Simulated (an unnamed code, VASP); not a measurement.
SnO2: VASP beside the unnamed code

```xyz
12
Lattice="-3.1904 3.3392 3.3392 3.1904 -3.3392 3.3392 3.2163 3.3122 -3.3663" Properties=species:S:1:pos:R:3 pbc="T T T"
Sn    0.0194    4.9886    1.6492
Sn    3.1969   -1.6764    1.6630
Sn    1.6081    1.6561    1.6561
Sn   -1.5952    1.6696    1.6696
O     1.6107    1.6580   -0.3887
O     3.2150    2.9378    1.6461
O     4.8139    1.6445   -0.4022
O     3.2046    0.3609    1.6527
O     0.0117    2.9513    1.6595
O     0.0012    0.3744    1.6661
O    -1.5977    1.6677    3.7144
O     1.6055    1.6542    3.7008
```

Alike in both runs: task single point; functional LDA; k mesh 6 × 6 × 6; occupations gaussian, width 0.02 eV; no spin polarisation.

```csv
,VASP,unnamed code
version,VASP 6.6.1,unnamed code
potentials or method,"VASP PAW LDA potentials, release 64 (Sn_d, O)","scalar-relativistic, plane waves, PAW"
plane-wave cutoff (eV),520,420
valence electrons in the cell,104,104
```

```tsv
	VASP	unnamed code	unnamed code less VASP
gap on the k mesh at the Fermi level (eV)	1.18	1.14	-0.036
least direct gap on the mesh (eV)	1.18	1.14	-0.036
pressure (GPa)	0.9	-0.2	-1.06
traceless stress, the component that is largest in VASP (GPa)	1.13	1.27	+0.136
rms of the force components (eV/Å)	0.010	0.001	-0.0083
```

LDA's correlation is that of Perdew and Zunger in VASP and of Perdew and Wang (1992) in the unnamed code. Atom by atom the forces differ by 0.009 eV/Å (rms over components).

Run times:

|  | VASP | unnamed code |
| --- | --- | --- |
| wall time | not given | 34 s |
| run on | 4 cores (one MPI rank each) | 2 threads |
| processor | virtual AMD Turin | Intel Xeon 6975P-C (Granite Rapids) |
| launch command | `mpirun -np 4 vasp_std > vasp.out` | `dft run input.yaml --threads 2 --pin off --max-ram 5120MiB --backend cpu --events-out ev --progress --plain --runs-dir out` |

Each time is that of a single run on a host shared with other jobs, which can slow it. A time includes anything else that the run computed. The unnamed code was a development build. These times show the scale of the cost.
